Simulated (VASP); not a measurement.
Write the native input for VASP 6.6.1 that does the following.

| Quantity | Value |
| --- | --- |
| Task | single point |
| Functional | r2SCAN |
| Potentials or basis | VASP PAW PBE potentials, release 64 (Si) |
| Cutoff | 550 eV |
| k mesh | 10 × 10 × 10 |
| Occupations | gaussian, width 0.05 eV |
| Spin | no spin polarisation |
| Dipole correction | no |
| Further INCAR settings | ALGO = Normal; EDIFF = 1e-06; NBANDS = 11 |

Si:

```
CELL_PARAMETERS angstrom
0.00000 2.81730 2.71547
2.71547 0.00000 2.71547
2.71547 2.81730 0.00000
ATOMIC_POSITIONS crystal
Si 0.50000 0.50000 0.50000
Si 0.75000 0.75000 0.75000
```

This cell differs from its parent crystal: strain +0.0375 x Voigt [0, 1, 0, 0, 0, 0].

One way to write it, as run:

POSCAR

```
Si
1.0
    0.0000000000      2.8173001250      2.7154700000
    2.7154700000      0.0000000000      2.7154700000
    2.7154700000      2.8173001250      0.0000000000
Si
2
Direct
    0.5000000000      0.5000000000      0.5000000000
    0.7500000000      0.7500000000      0.7500000000
```

INCAR.step1

```
SYSTEM = Si
PREC = Accurate
ENCUT = 550
ISMEAR = 0
SIGMA = 0.05
LREAL = .FALSE.
LASPH = .TRUE.
NELM = 120
NBANDS = 11
GGA = PE
ALGO = Normal
EDIFF = 1E-5
LWAVE = .TRUE.
LCHARG = .FALSE.
GGA_COMPAT = .FALSE.
```

INCAR.step2

```
SYSTEM = Si
PREC = Accurate
ENCUT = 550
EDIFF = 1E-6
ISMEAR = 0
SIGMA = 0.05
LREAL = .FALSE.
LASPH = .TRUE.
NELM = 120
ALGO = Normal
ISIF = 2
LWAVE = .FALSE.
LCHARG = .FALSE.
METAGGA = R2SCAN
LMIXTAU = .TRUE.
NBANDS = 11
ISTART = 1
GGA_COMPAT = .FALSE.
```

KPOINTS

```
regular mesh
0
G
  10 10 10
  0 0 0
```

Potentials or basis: VASP PAW PBE potentials, release 64 (Si).

Launch:

```bash
$ cat potpaw_PBE.64/Si/POTCAR > POTCAR
$ cp INCAR.step1 INCAR
$ mpirun -np 1 vasp_std > vasp.out
$ cp INCAR.step2 INCAR
$ mpirun -np 1 vasp_std > vasp.out
```

It gave:

```yaml
Pressure: -2.9 GPa
Band_gap_on_the_k_mesh: 0.63 eV (least direct gap 2.60 eV)
```

Caveat: the cell differs from its parent crystal (strain +0.0375 x Voigt [0, 1, 0, 0, 0, 0]); the PAW data sets were made with another functional, which shifts forces and pressure a little.

It took 3 min on 1 thread of Intel(R) Xeon(R) Processor (Emerald Rapids), with other jobs on the host, peak memory 0.19 GiB.
